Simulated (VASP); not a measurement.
Write the native input for VASP 6.6.1 that does the following.

```
Task                   : single point
Functional             : r2SCAN
Potentials or basis    : VASP PAW PBE potentials, release 64 (Cr_pv)
Cutoff                 : 520 eV
k mesh                 : 20 × 20 × 20
Occupations            : gaussian, width 0.05 eV
Spin                   : no spin polarisation
Dipole correction      : no
Further INCAR settings : ALGO = Normal; EDIFF = 1e-07; NBANDS = 12
```

Crystal: Cr.

```
Cr
1.0
    -1.41453    1.41453    1.41453
     1.41453   -1.41453    1.41453
     1.41453    1.41453   -1.41453
Cr
1
Direct
  0.00000 0.00000 0.00000
```

The input as run:

POSCAR

```
Cr
1.0
   -1.4145317838      1.4145317838      1.4145317838
    1.4145317838     -1.4145317838      1.4145317838
    1.4145317838      1.4145317838     -1.4145317838
Cr
1
Direct
    0.0000000000      0.0000000000      0.0000000000
```

INCAR.step1

```
SYSTEM = Cr
PREC = Accurate
ENCUT = 520
ISMEAR = 0
SIGMA = 0.05
LREAL = .False.
LASPH = .True.
NELM = 100
NBANDS = 12
GGA = PE
ALGO = Normal
EDIFF = 1E-4
LWAVE = .True.
LCHARG = .False.
```

INCAR.step2

```
SYSTEM = Cr
PREC = Accurate
ENCUT = 520
EDIFF = 1E-7
ISMEAR = 0
SIGMA = 0.05
LREAL = .False.
LASPH = .True.
NELM = 100
ALGO = Normal
ISIF = 2
LWAVE = .False.
LCHARG = .False.
METAGGA = R2SCAN
LMIXTAU = .True.
NBANDS = 12
ISTART = 1
```

KPOINTS

```
regular mesh
0
Gamma
  20 20 20
  0 0 0
```

Potentials or basis: VASP PAW PBE potentials, release 64 (Cr_pv).

Command:

```sh
$ cat potpaw_PBE.64/Cr_pv/POTCAR > POTCAR
$ cp INCAR.step1 INCAR
$ mpirun -np 1 vasp_std > vasp.out
$ cp INCAR.step2 INCAR
$ mpirun -np 1 vasp_std > vasp.out
```

Results of the run:

```
Pressure               : 0.7 GPa
Band gap on the k mesh : zero (band 6 reaches 13.77 eV, above the bottom of band 7 at 10.22 eV)
```

Caveat: the PAW data sets were made with another functional, which shifts forces and pressure a little; the run has no spin polarisation.

Wall time 81 s on 1 thread of Intel Xeon 6975P-C (shared host), peak memory 0.15 GiB.
